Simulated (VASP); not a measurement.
The system is Mn.

```xyz
8
Lattice="4.5468 0.0000 0.0000 0.0000 4.5468 0.0000 0.0000 0.0000 4.5468" Properties=species:S:1:pos:R:3 pbc="T T T"
Mn    0.0000    0.0000    0.0000
Mn    2.2734    2.2734    2.2734
Mn    1.1367    0.0000    2.2734
Mn    3.4101    0.0000    2.2734
Mn    2.2734    1.1367    0.0000
Mn    2.2734    3.4101    0.0000
Mn    0.0000    2.2734    1.1367
Mn    0.0000    2.2734    3.4101
```

| Item | Value |
| --- | --- |
| Program | VASP 6.6.1 |
| Task | relaxation of cell and atoms |
| Functional | PBEsol |
| Potentials or basis | VASP PAW PBE potentials, release 64 (Mn_pv) |
| Cutoff | 600 eV |
| k mesh | 6 × 6 × 6 |
| Occupations | fermi-dirac, width 0.1 eV |
| Spin | no spin polarisation |

At the start: pressure -28.2 GPa; volume 11.75 Å³/atom.

Task: How do energy, volume and symmetry change on relaxing?

Result: Over 7 steps the energy falls by 132.7 meV/atom and the volume is 10.41 Å³/atom (-11.4 %); space group Pm-3n (No. 223, to 0.1 Å) before and after.

The path:
| step | energy change (eV) | largest force (eV/Å) | pressure (GPa) | volume (Å³) |
| --- | --- | --- | --- | --- |
| 1 | 0.0000 | 0.0000 | -28.22 | 94.00 |
| 2 | 2.4894 | 0.0000 | 92.41 | 68.56 |
| 3 | -1.0575 | 0.0000 | -2.11 | 83.83 |
| 4 | -1.0610 | 0.0000 | -0.48 | 83.39 |
| 5 | -1.0612 | 0.0000 | 0.25 | 83.19 |
| 6 | -1.0611 | 0.0000 | -0.36 | 83.36 |
| 7 | -1.0612 | 0.0000 | -0.01 | 83.26 |

Final structure:
```
CELL_PARAMETERS angstrom
4.36658 0.00000 0.00000
0.00000 4.36658 0.00000
0.00000 0.00000 4.36658
ATOMIC_POSITIONS crystal
Mn 0.00000 0.00000 0.00000
Mn 0.50000 0.50000 0.50000
Mn 0.25000 0.00000 0.50000
Mn 0.75000 0.00000 0.50000
Mn 0.50000 0.25000 0.00000
Mn 0.50000 0.75000 0.00000
Mn 0.00000 0.50000 0.25000
Mn 0.00000 0.50000 0.75000
```

Caveat: the PAW data sets were made with another functional, which shifts forces and pressure a little; the run has no spin polarisation.

Timing: the PBEsol cell relaxation behind this (8 atoms in its input) needed 14 min on one MPI rank of Intel Xeon 6975P-C (Granite Rapids). Launch command: `mpirun -np 1 vasp_std > vasp.out`. The host was shared with other jobs, which can slow a run.
